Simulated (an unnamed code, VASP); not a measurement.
Two plane-wave programs on WS3

File INCAR:

```
  ALGO = Normal
  EDIFF = 1E-7
  EDIFFG = -0.08
  ENCUT = 500
  GGA = PE
  GGA_COMPAT = F
  IBRION = 2
  ISIF = 3
  ISMEAR = 0
  LASPH = T
  LCHARG = F
  LREAL = F
  LWAVE = F
  NELM = 120
  NELMIN = 4
  NSW = 36
  PREC = Accurate
  SIGMA = 0.15
```

File KPOINTS:

```
k-points
0
Gamma
  3 3 3
```

POSCAR

```
WS3
1.0
    4.4345611400      0.0000000000      0.0000000000
    0.0000000000      4.4345611400      0.0000000000
    0.0000000000      0.0000000000      4.4345611400
W S
1 3
Direct
    0.0000000000      0.0000000000      0.0000000000
    0.0000000000      0.5000000000      0.5000000000
    0.5000000000      0.5000000000      0.0000000000
    0.5000000000      0.0000000000      0.5000000000
```

Input for the unnamed code:

```yaml
crystal:
  lattice:
    - [4.43456114, 0.0, 0.0]
    - [0.0, 4.43456114, 0.0]
    - [0.0, 0.0, 4.43456114]
  atoms:
    - { symbol: W, position: [0.0, 0.0, 0.0] }
    - { symbol: S, position: [0.0, 0.5, 0.5] }
    - { symbol: S, position: [0.5, 0.5, 0.0] }
    - { symbol: S, position: [0.5, 0.0, 0.5] }
basis:
  ecutwfc: 420
kpoints:
  mp_grid: { grid: [3, 3, 3] }
hamiltonian:
  xc: pbe
scf:
  occupations: { method: gaussian, width: 0.15 }
  lower_state_search: "off"
output:
  forces: true
  stress: true
  eigenvalues: true
relax:
  adjacent_minimum: "off"
  f_tol: 0.08
  max_steps: 16
  cell: { stress_tol: 0.8 }
```

Change from the starting cell: species swapped into the CoPt3 type (Pm-3m, No. 221).

Alike in both runs: task relaxation of cell and atoms; functional PBE; k mesh 3 × 3 × 3; occupations gaussian, width 0.15 eV; no spin polarisation.

```csv
,VASP,unnamed code
version,VASP 6.6.1,unnamed code
potentials or method,"VASP PAW PBE potentials, release 64 (W_sv, S), cutoff 500 eV","scalar-relativistic, plane waves, PAW"
valence electrons in the cell,32,32
```

```csv
,VASP,unnamed code,unnamed code less VASP
"gap on the k mesh at the Fermi level, each at its own relaxed structure (eV)",none,none,-
relaxed volume (Å³/atom),15.10,15.07,-0.030
relaxed cell length with the largest relative difference (Å),3.924,3.921,-0.0026
```

A gap of «none» marks a metal or a gap that the smearing closes.

The k mesh is coarse, so the values compare programs but aren't converged. Spin-orbit coupling is off throughout. Noted on VASP's run: the volume moved by over 15 %.

How long it took:

- unnamed code: 4.2 s of wall time on 1 thread of an Arm Neoverse V1, started by `dft run input.yaml --threads 1 --pin off --max-ram 2560MiB --backend cpu --events-out ev --progress --plain --runs-dir out`.

Each run was timed once on a shared host, so it is rough. The unnamed code's time covers its whole relaxation, of 6 steps. The unnamed code was a development build.
